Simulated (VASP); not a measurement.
A run of VASP 6.6.1:

Contents of INCAR:

```
SYSTEM = Br
PREC = Accurate ; ENCUT = 500
EDIFF = 1E-6 ; ISMEAR = -1
SIGMA = 0.15 ; LREAL = .False.
LASPH = .True. ; NELM = 120
ALGO = Normal ; ISIF = 2
LWAVE = .False. ; LCHARG = .False.
GGA = PS ; NBANDS = 10
GGA_COMPAT = .False.
```

Contents of KPOINTS:

```
regular mesh
0
Gamma
  10 10 10
  0 0 0
```

The input POSCAR:

```
Br
1.0
   -1.4104136404      1.4104136404      3.5895430921
    1.4104136404     -1.4104136404      3.5895430921
    1.4104136404      1.4104136404     -3.5895430921
Br
1
Direct
    0.0000000000      0.0000000000      0.0000000000
```

Potentials or basis: VASP PAW PBE potentials, release 64 (Br).

Run with:

```bash
$ cat potpaw_PBE.64/Br/POTCAR > POTCAR
$ mpirun -np 1 vasp_std > vasp.out
```

Hardware: 1 thread of Intel Xeon 8481C (shared host).

**Question.** Estimate the wall time of this run.

**Answer.** It took 27 s on 1 thread of Intel Xeon 8481C, on a shared host, peak memory 0.18 GiB. Counts: scf iterations 11, k points 102.
